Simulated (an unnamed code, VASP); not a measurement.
## BN: VASP beside the unnamed code

```
CELL_PARAMETERS angstrom
2.50094 0.00000 0.00000
-1.25047 2.16588 0.00000
0.00000 0.00000 6.87212
ATOMIC_POSITIONS crystal
B 0.33333 0.66667 0.25000
B 0.66667 0.33333 0.75000
N 0.33333 0.66667 0.75000
N 0.66667 0.33333 0.25000
```

Alike in both runs: functional r2SCAN; k mesh 16 × 16 × 6; occupations fermi-dirac, width 0.1 eV; no spin polarisation.

The unnamed code relaxed the structure, and its values are those at the end. VASP's run is a single point on that final structure, the one shown.

```csv
,VASP,unnamed code
version,VASP 6.6.1,unnamed code
potentials or method,"VASP PAW PBE potentials, release 64 (B, N)","PAW with the unnamed code's default frozen-core files, scalar-relativistic"
plane-wave cutoff (eV),520,500
valence electrons in the cell,16,16
```

|  | VASP | unnamed code | unnamed code less VASP |
| --- | --- | --- | --- |
| pressure (GPa) | 0.4 | 0.0 | -0.38 |

VASP's potentials were made for PBE, not for r2SCAN. With one functional, cell and mesh, what is left measures potentials, basis and numerics.

Time and hardware:

- unnamed code: 23 s of wall time on 1 thread of an Arm Neoverse V2, started by `dft run input.yaml --threads 1 --pin off --max-ram 3072MiB --backend cpu --events-out ev --progress --plain --runs-dir out`.

Each run was timed once on a shared host, so it is rough. The unnamed code's time covers its whole relaxation, of 5 steps. The unnamed code was a development build. These times show the scale of the cost.
